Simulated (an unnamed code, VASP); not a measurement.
One calculation of SnTePbSe, two programs

```
Pb Se Sn Te
1.0
     4.46492    0.00000    0.00000
     0.00000    4.46492    0.00000
     0.00000    0.00000   25.13269
Pb Se Sn Te
4 4 4 4
Direct
  0.00000 0.00000 0.00263
  0.50000 0.50000 0.12407
  0.00000 0.00000 0.24591
  0.50000 0.50000 0.36735
  0.50000 0.50000 0.99805
  0.00000 0.00000 0.12520
  0.50000 0.50000 0.24478
  0.00000 0.00000 0.37193
  0.00000 0.00000 0.48909
  0.50000 0.50000 0.62390
  0.00000 0.00000 0.74608
  0.50000 0.50000 0.88089
  0.50000 0.50000 0.49559
  0.00000 0.00000 0.62079
  0.50000 0.50000 0.74919
  0.00000 0.00000 0.87439
```

Alike in both runs: functional PBE; k mesh 6 × 6 × 1; occupations gaussian, width 0.03 eV; no spin polarisation.

The unnamed code relaxed the structure, and its values are those at the end. VASP's run is a single point on that final structure, the one shown.

|  | VASP | unnamed code |
| --- | --- | --- |
| version | VASP 6.6.1 | unnamed code |
| potentials or method | VASP PAW PBE potentials, release 64 (Pb_d, Se, Sn_d, Te), cutoff 400 eV | scalar-relativistic, plane waves, PAW |
| valence electrons in the cell | 160 | 240 |

```tsv
	VASP	unnamed code	unnamed code less VASP
gap on the k mesh at the Fermi level (eV)	0.16	0.16	-0.001
least direct gap on the mesh (eV)	0.16	0.16	-0.001
```

VASP's potentials hold 160 valence electrons a cell and the unnamed code's 240, so a difference there can come from the potentials and not from the codes.

Spin-orbit coupling is off throughout.

Cost of the runs:

|  | unnamed code | VASP |
| --- | --- | --- |
| wall time | 9.5 s | not given |
| run on | 2 threads | 1 core |
| processor | AMD EPYC 7R13 (Zen 3) | AMD EPYC 7R13 (Zen 3) |
| GPUs | 1 NVIDIA H100 GPU | none |
| launch command | not recorded | `mpirun -np 1 vasp_std > vasp.out` |

Each time is that of a single run on a shared host, so it is rough. The unnamed code's time covers its whole relaxation, of 7 steps. The unnamed code was a development build. These times show the scale of the cost.
